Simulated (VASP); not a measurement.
# ScSbSe3 (P-6m2) in VASP: relaxation of cell and atoms with PBE

Aim: the relaxation of cell and atoms of ScSbSe3 with PBE.

Everything below comes from runs of VASP 6.6.1. Logs are shortened: lines on timing, memory, paths and dates and some standing lists are left out, and cuts for length are marked.

## Step 1: The cell of the first run

Symmetry: P-6m2, No. 187, hexagonal system. The conventional cell has a = 5.169 Å, b = 5.169 Å, c = 5.360 Å, α = 90.00°, β = 90.00°, γ = 120.00°. Sc (site symmetry -6m2) has 8 Se at 2.68 to 3.25 Å and 3 Sb at 2.98 Å within 3.5 Å. Within 4.1 Å of Sb (site symmetry -6m2) lie 3 Sc at 2.98 Å and 12 Se at 3.25 to 4.01 Å. Se (site symmetry 3m) has 5 Se at 2.55 to 3.30 Å and 3 Sc at 3.25 Å and 3 Sb at 3.25 Å within 3.4 Å. Se (site symmetry -6m2) has 2 Sc at 2.68 Å and 6 Se at 3.30 Å within 3.5 Å.

The cell was generated, and may not be a known phase.

## Step 2: Relaxation of cell and atoms, PBE

The input, INCAR:

```
SYSTEM = ScSbSe3
PREC = Accurate ; ENCUT = 600
EDIFF = 1E-7 ; ISMEAR = 0
SIGMA = 0.1 ; LREAL = .False.
LASPH = .True. ; NELM = 100
ALGO = Normal ; ISIF = 3
LWAVE = .False. ; LCHARG = .False.
GGA = PE ; IBRION = 2
NSW = 100 ; EDIFFG = -0.01
```

The input, KPOINTS:

```
regular mesh
0
Gamma
  12 12 8
  0 0 0
```

The input, POSCAR:

```
ScSbSe3
1.0
    5.1690036858      0.0000000000      0.0000000000
   -2.5845018429      4.4764885042      0.0000000000
    0.0000000000      0.0000000000      5.3595188902
Sc Sb Se
1 1 3
Direct
    0.0000000000      0.0000000000      0.5000000000
    0.3333333333      0.6666666667      0.5000000000
    0.6666666667      0.3333333333      0.2619122531
    0.6666666667      0.3333333333      0.7380877469
    0.0000000000      0.0000000000      0.0000000000
```

Potentials or basis: VASP PAW PBE potentials, release 64 (Sc_sv, Sb, Se).

Command:

```console
> cat potpaw_PBE.64/Sc_sv/POTCAR potpaw_PBE.64/Sb/POTCAR potpaw_PBE.64/Se/POTCAR > POTCAR
> mpirun -np 1 vasp_std > vasp.out
```

OUTCAR:

```text
SYSTEM = ScSbSe3
   PREC = Accurate
   ENCUT = 600
   EDIFF = 1E-7
   ISMEAR = 0
   LREAL = .False.
   LASPH = .True.
   NELM = 100
   ISIF = 3
   GGA = PE
   IBRION = 2
   NSW = 100
   EDIFFG = -0.01

 ion  position               nearest neighbor table
   1  0.000  0.000  0.500-   5 2.68   5 2.68   2 2.98   2 2.98   2 2.98
   2  0.333  0.667  0.500-   1 2.98   1 2.98   1 2.98   3 3.25   4 3.25   3 3.25   4 3.25   4 3.25
                             3 3.25
   3  0.667  0.333  0.262-   4 2.55   2 3.25   2 3.25   2 3.25
   4  0.667  0.333  0.738-   3 2.55   2 3.25   2 3.25   2 3.25
   5  0.000  0.000  0.000-   1 2.68   1 2.68

  LATTYP: Found a hexagonal cell.
 ALAT       =     5.1690036858
 C/A-ratio  =     1.0368572390

  Lattice vectors:

 A1 = (   5.1690036858,   0.0000000000,   0.0000000000)
 A2 = (  -2.5845018429,   4.4764885042,   0.0000000000)
 A3 = (   0.0000000000,   0.0000000000,   5.3595188902)

Analysis of symmetry for initial positions (statically):
=====================================================================
 Subroutine PRICEL returns:
 Original cell was already a primitive cell.

 Routine SETGRP: Setting up the symmetry group for a
 hexagonal supercell.

 Subroutine GETGRP returns: Found 12 space group operations
 (whereof 12 operations were pure point group operations)
 out of a pool of 24 trial point group operations.

The static configuration has the point symmetry D_3h.

Analysis of symmetry for dynamics (positions and initial velocities):
=====================================================================
 Subroutine PRICEL returns:
 Original cell was already a primitive cell.

 Routine SETGRP: Setting up the symmetry group for a
 hexagonal supercell.

 Subroutine GETGRP returns: Found 12 space group operations
 (whereof 12 operations were pure point group operations)
 out of a pool of 24 trial point group operations.

The dynamic configuration has the point symmetry D_3h.

 Subroutine INISYM returns: Found 12 space group operations
 (whereof 12 operations are pure point group operations),
 and found     1 'primitive' translations

----------------------------------------------------------------------------------------

                                     Primitive cell

  volume of cell :     124.0138

  direct lattice vectors                    reciprocal lattice vectors
     5.169003686  0.000000000  0.000000000     0.193460880  0.111694691  0.000000000
    -2.584501843  4.476488504  0.000000000     0.000000000  0.223389382  0.000000000
     0.000000000  0.000000000  5.359518890     0.000000000  0.000000000  0.186583912

  length of vectors
     5.169003686  5.169003686  5.359518890     0.223389382  0.223389382  0.186583912

  position of ions in fractional coordinates (direct lattice)
     0.000000000  0.000000000  0.500000000
     0.333333333  0.666666667  0.500000000
     0.666666667  0.333333333  0.261912253
     0.666666667  0.333333333  0.738087747
     0.000000000  0.000000000  0.000000000

  ion indices of the primitive-cell ions
   primitive index   ion index
                 1           1
                 2           2
                 3           3
                 4           4
                 5           5

----------------------------------------------------------------------------------------

 KPOINTS: regular mesh

Automatic generation of k-mesh.
 Grid dimensions read from file:
 generate k-points for:   12   12    8

 Generating k-lattice:

  Cartesian coordinates                     Fractional coordinates (reciprocal lattice)
     0.016121740  0.009307891  0.000000000     0.083333333  0.000000000  0.000000000
     0.000000000  0.018615782  0.000000000     0.000000000  0.083333333  0.000000000
     0.000000000  0.000000000  0.023322989     0.000000000  0.000000000  0.125000000

  Length of vectors
     0.018615782  0.018615782  0.023322989

  Shift w.r.t. Gamma in fractional coordinates (k-lattice)
     0.000000000  0.000000000  0.000000000

 Subroutine IBZKPT returns following result:
 ===========================================

 Found     95 irreducible k-points:

 Following reciprocal coordinates:
            Coordinates               Weight
  0.000000  0.000000  0.000000      1.000000
  0.083333  0.000000  0.000000      6.000000
  0.166667  0.000000  0.000000      6.000000
  0.250000  0.000000  0.000000      6.000000
  0.333333 -0.000000  0.000000      6.000000
  0.416667  0.000000  0.000000      6.000000
[... 16 lines left out ...]
  0.250000  0.000000  0.125000     12.000000
  0.333333 -0.000000  0.125000     12.000000
 [... further k-points ...]
   k-points           NKPTS =     95   k-points in BZ     NKDIM =     95   number of bands    NBANDS=     21
   number of dos      NEDOS =    301   number of ions     NIONS =      5
   total plane-waves  NPLWV =  84672
   dimension x,y,z NGX =    42 NGY =   42 NGZ =   48
   dimension x,y,z NGXF=    84 NGYF=   84 NGZF=   96
   ions per type =               1   1   3
   NGX,Y,Z   is equivalent  to a cutoff of  13.51, 13.51, 14.89 a.u.
   NGXF,Y,Z  is equivalent  to a cutoff of  27.02, 27.02, 29.78 a.u.
 SYSTEM =  ScSbSe3
   PREC   = accura    normal or accurate (medium, high low for compatibility)
   ISTART =      0    job   : 0-new  1-cont  2-samecut
   ICHARG =      2    charge: 1-file 2-atom 10-const
   ISPIN  =      1    spin polarized calculation?
   LNONCOLLINEAR =      F non collinear calculations
   LSORBIT =      F    spin-orbit coupling
   LASPH  =      T    aspherical Exc in radial PAW
   ENCUT  =  600.0 eV  44.10 Ry    6.64 a.u.  10.32 10.32 10.70*2*pi/ulx,y,z
   NELM   =    100;   NELMIN=  2; NELMDL= -5     # of ELM steps
   EDIFF  = 0.1E-06   stopping-criterion for ELM
   LREAL  =      F    real-space projection
   EDIFFG = -.1E-01   stopping-criterion for IOM
   NSW    =    100    number of steps for IOM
   IBRION =      2    ionic relax: 0-MD 1-quasi-New 2-CG
   NFREE  =      1    steps in history (QN), initial steepest desc. (CG)
   ISIF   =      3    stress and relaxation
   ISYM   =      2    0-nonsym 1-usesym 2-fastsym
   POTIM  = 0.5000    time-step for ionic-motion
   TEBEG  =    0.0;   TEEND  =   0.0 temperature during run
   PSTRESS=    0.0 pullay stress
   NELECT =      34.0000    total number of electrons
   NUPDOWN=      -1.0000    fix difference up-down
   EMIN   =  10.00;   EMAX   =-10.00  energy-range for DOS
   EFERMI =   0.00;   METHOD = LEGACY
   ISMEAR =     0;   SIGMA  =   0.10  broadening in eV -4-tet -1-fermi 0-gaus
   EFERMI_NEDOS =   21; number of points for ismear=-14 and -15
   IALGO  =     38    algorithm
   IMIX   =      4    mixing-type and parameters
     AMIX     =   0.40;   BMIX     =  1.00
     AMIX_MAG =   1.60;   BMIX_MAG =  1.00
  volume/ion in A,a.u.               =      24.80       167.38
  Fermi-wavevector in a.u.,A,eV,Ry     =   1.063517  2.009756 15.389119  1.131068
  Thomas-Fermi vector in A             =   2.199004
   LORBIT       =      0    0 simple, 1 ext, 2 COOP (PROOUT), +10 PAW based schemes
   GGA     = PE    functional components
   LHFCALC =     F    Hartree Fock is set to
   AEXX    =    0.0000 exact exchange contribution
   IVDW    =     0    specifies the selected vdW correction
   LEPSILON=     F    determine dielectric tensor
   LRPA    =     F    only Hartree local field effects (RPA)
 conjugate gradient relaxation of ions
 non-spin polarized calculation
 Gauss-broadening in eV      SIGMA  =   0.10
  energy-cutoff  :      600.00
  volume of cell :      124.01
 maximum number of plane-waves:      4176
 NGX is ok and might be reduce to    42

--------------------------------------- Ionic step        1  -------------------------------------------

 number of electron      34.0000000 magnetization

 Free energy of the ion-electron system (eV)
  ---------------------------------------------------
  ext. energy  EPLUGINS =         0.00000000
  ---------------------------------------------------
  free energy    TOTEN  =       -21.78052029 eV

  energy without entropy =      -21.75607510  energy(sigma->0) =      -21.76829770

------------------------ aborting loop because EDIFF is reached ----------------------------------------

  FORCE on cell =-STRESS in cart. coord.  units (eV):
  Direction    XX          YY          ZZ          XY          YZ          ZX
  --------------------------------------------------------------------------------------
  -------------------------------------------------------------------------------------
  Total        0.2751019      0.2751019     -0.0361854      0.0000000      0.0000000      0.0000000
  in kB        3.5541357      3.5541357     -0.4674914      0.0000000      0.0000000      0.0000000
  external PRESSURE =       2.2135933 kB  Pullay stress =       0.0000000 kB
[... 98 lines left out ...]
  FREE ENERGIE OF THE ION-ELECTRON SYSTEM (eV)
  ---------------------------------------------------
  free  energy   TOTEN  =       -21.7882482419 eV

  energy  without entropy=      -21.7674006594  energy(sigma->0) =      -21.77782445

 E-fermi :   4.4463     XC(G=0):  -9.5819

 val. band max:        4.4363970994   @ k =   0.2500   0.1667   0.3750
 cond. band min:       4.4539731257   @ k =   0.5000   0.0000   0.3750
 fundamental gap:      0.0175760263
 Fermi energy:         4.4463311974

 k-point     1 :       0.0000    0.0000    0.0000
  band No.  band energies     occupation
      1     -45.2488      2.00000
      2     -23.8848      2.00000
      3     -23.8848      2.00000
      4     -23.8762      2.00000
      5     -10.5245      2.00000
      6      -7.6696      2.00000
[... 565 lines left out ...]
     20       6.6040      0.00000
     21       6.8762      0.00000

 [... further k-points ...]

[... ionic steps 4 to 10 ...]

--------------------------------------- Ionic step       11  -------------------------------------------

 number of electron      34.0000001 magnetization

------------------------ aborting loop because EDIFF is reached ----------------------------------------
[... 73 lines left out ...]
--------------------------------------- Ionic step       13  -------------------------------------------

 number of electron      34.0000001 magnetization

 Free energy of the ion-electron system (eV)
  ---------------------------------------------------
  ext. energy  EPLUGINS =         0.00000000
  ---------------------------------------------------
  free energy    TOTEN  =       -21.79182720 eV

  energy without entropy =      -21.77307226  energy(sigma->0) =      -21.78244973

 E-fermi :   4.4774     XC(G=0):  -9.5950

 val. band max:        4.4580052124   @ k =   0.2500   0.1667   0.3750
 cond. band min:       4.4992115942   @ k =   0.2500   0.0000   0.3750
 fundamental gap:      0.0412063818
 Fermi energy:         4.4773982549

 k-point     1 :       0.0000    0.0000    0.0000
  band No.  band energies     occupation
      1     -45.2072      2.00000
      2     -23.8430      2.00000
      3     -23.8430      2.00000
      4     -23.8376      2.00000
      5     -10.5132      2.00000
      6      -7.6305      2.00000
[... 565 lines left out ...]
     20       6.6465      0.00000
     21       6.9238      0.00000

 [... further k-points ...]

------------------------ aborting loop because EDIFF is reached ----------------------------------------

  FORCE on cell =-STRESS in cart. coord.  units (eV):
  Direction    XX          YY          ZZ          XY          YZ          ZX
  --------------------------------------------------------------------------------------
  -------------------------------------------------------------------------------------
  Total        0.0103243      0.0103243     -0.0143715     -0.0000000      0.0000000     -0.0000000
  in kB        0.1314197      0.1314197     -0.1829370     -0.0000000      0.0000000     -0.0000000
  external PRESSURE =       0.0266341 kB  Pullay stress =       0.0000000 kB
[... 20 lines left out ...]
  FREE ENERGIE OF THE ION-ELECTRON SYSTEM (eV)
  ---------------------------------------------------
  free  energy   TOTEN  =       -21.7918272032 eV

  energy  without entropy=      -21.7730722586  energy(sigma->0) =      -21.78244973

 reached required accuracy - stopping structural energy minimisation
```

It took 21 min on 1 thread of Intel Xeon 6975P-C (Granite Rapids), shared host; peak memory 0.55 GiB.

What came out:

```
Free energy                           : -21.7918 eV
Relaxed volume                        : 25.17 Å³/atom
Relaxed cell                          : a = 5.214 Å, b = 5.214 Å, c = 5.347 Å, α = 90.00°, β = 90.00°, γ = 120.00°
Space group after relaxing (to 0.1 Å) : P-6m2 (No. 187)
Energy gained by relaxing             : 2.3 meV/atom
Ionic steps                           : 13
Pressure after relaxing               : 0.0 GPa
Largest force after relaxing          : 0.007 eV/Å
Band gap on the k mesh                : zero (bands 17 and 18 overlap by 1.21 eV)
```

Forces on the atoms (eV/Å):
```
Sc   0.000  0.000  0.000
Sb   0.000  0.000  0.000
Se   0.000  0.000  0.007
Se   0.000  0.000 -0.007
Se   0.000  0.000  0.000
```

The path:
| step | energy change (eV) | largest force (eV/Å) | pressure (GPa) | volume (Å³) |
| --- | --- | --- | --- | --- |
| 1 | 0.0000 | 0.1406 | 0.22 | 124.01 |
| 2 | -0.0030 | 0.1407 | 0.03 | 124.63 |
| 3 | -0.0077 | 0.1338 | -0.49 | 126.48 |
| 4 | -0.0094 | 0.0976 | -0.35 | 126.39 |
| 5 | -0.0104 | 0.0385 | -0.17 | 126.28 |
| 6 | -0.0104 | 0.0305 | -0.15 | 126.27 |
| 7 | -0.0107 | 0.0277 | -0.09 | 126.11 |
| 8 | -0.0111 | 0.0205 | 0.03 | 125.76 |
| 9 | -0.0111 | 0.0185 | 0.07 | 125.67 |
| 10 | -0.0112 | 0.0204 | 0.03 | 125.75 |
| 11 | -0.0112 | 0.0228 | -0.02 | 125.86 |
| 12 | -0.0113 | 0.0150 | -0.01 | 125.86 |
| 13 | -0.0113 | 0.0067 | 0.00 | 125.87 |

Final structure:
```cif
data_structure
_symmetry_space_group_name_H-M 'P 1'
_symmetry_Int_Tables_number 1
_cell_length_a 5.2137
_cell_length_b 5.2137
_cell_length_c 5.3467
_cell_angle_alpha 90.000
_cell_angle_beta 90.000
_cell_angle_gamma 120.000
_cell_volume 125.87
loop_
_atom_site_label
_atom_site_type_symbol
_atom_site_fract_x
_atom_site_fract_y
_atom_site_fract_z
_atom_site_occupancy
Sc1 Sc 0.00000 0.00000 0.50000 1
Sb1 Sb 0.33333 0.66667 0.50000 1
Se1 Se 0.66667 0.33333 0.27032 1
Se2 Se 0.66667 0.33333 0.72968 1
Se3 Se 0.00000 0.00000 0.00000 1
```

Caveat: spin-orbit coupling is left out, which moves the levels of the heavy elements.

The gap in the log of VASP goes by the Fermi energy; the results here count the filled bands.